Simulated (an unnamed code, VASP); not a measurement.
## Rh: VASP beside the unnamed code

```
Rh
1.0
     2.71091    0.00000    0.00000
    -1.35546    2.34772    0.00000
     0.00000    0.00000    8.84281
Rh
4
Direct
  0.00000 0.00000 0.00000
  0.33333 0.66667 0.25000
  0.00000 0.00000 0.50000
  0.66667 0.33333 0.75000
```

Alike in both runs: functional PBE; k mesh 18 × 18 × 6; occupations gaussian, width 0.1 eV; no spin polarisation.

The unnamed code relaxed the structure, and its values are those at the end. VASP's run is a single point on that final structure, the one shown.

|  | VASP | unnamed code |
| --- | --- | --- |
| version | VASP 6.6.1 | unnamed code |
| potentials or method | VASP PAW PBE potentials, release 64 (Rh_pv) | scalar-relativistic, plane waves, PAW |
| plane-wave cutoff (eV) | 520 | 420 |
| valence electrons in the cell | 60 | 68 |

|  | VASP | unnamed code | unnamed code less VASP |
| --- | --- | --- | --- |
| gap on the k mesh at the Fermi level (eV) | none | none | - |
| pressure (GPa) | 0.0 | 0.0 | -0.04 |

A gap of «none» marks a metal or a gap that the smearing closes. The functional is the same, so the differences come from potentials, cutoffs and numerics. VASP's potentials hold 60 valence electrons a cell and the unnamed code's 68, so a difference there can come from the potentials and not from the codes.

How long it took:

- unnamed code: 65 s of wall time on 1 thread of an Arm Neoverse V2, started by `dft run input.yaml --threads 1 --pin off --max-ram 2560MiB --backend cpu --events-out ev --progress --plain --runs-dir out`.

Each time is that of a single run on a shared host, so it is rough. The unnamed code's time covers its whole relaxation, of 5 steps. The unnamed code was a development build.
